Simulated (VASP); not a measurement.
Here is a VASP 6.6.1 calculation.

The input INCAR:

```
PREC = Accurate
ENCUT = 600
EDIFF = 1E-6
ISMEAR = -1
SIGMA = 0.05
LREAL = False
LASPH = True
NELM = 150
ALGO = Normal
ISIF = 3
LWAVE = False
LCHARG = False
MAGMOM = 0 0 0 0 0 0
LORBIT = 11
LSORBIT = True
GGA_COMPAT = False
LORBMOM = True
GGA = PE
IBRION = 2
NSW = 80
EDIFFG = -0.01
```

KPOINTS

```
regular mesh
0
Gamma
  6 6 6
```

File POSCAR:

```
CdSe
1.0
    0.0000000000      3.0702711986      3.0702711986
    3.0702711986      0.0000000000      3.0702711986
    3.0702711986      3.0702711986      0.0000000000
Cd Se
1 1
Direct
    0.0000000000      0.0000000000      0.0000000000
    0.2500000000      0.2500000000      0.2500000000
```

Potentials or basis: VASP PAW PBE potentials, release 64 (Cd, Se).

Run with:

```bash
$ cat potpaw_PBE.64/Cd/POTCAR potpaw_PBE.64/Se/POTCAR > POTCAR
$ mpirun -np 1 vasp_ncl > vasp.out
```

(1) Predict the net moment.

(2) What does it give for the relaxed cell?

(3) Predict the space group after relaxing (to 0.1 Å).

(4) Predict the relaxed volume.

## Answers

(1) 0.00 μB per cell.

(2) a = 4.388 Å, b = 4.388 Å, c = 4.388 Å, α = 60.00°, β = 60.00°, γ = 60.00°.

(3) F-43m (No. 216).

(4) 29.87 Å³/atom.

Cost: a run of the PBE cell relaxation with spin-orbit coupling behind this (2 atoms in its input) took 1.8 min of wall time on one MPI rank of Intel Xeon 6975P-C (Granite Rapids). The host was shared, so the time is rough.
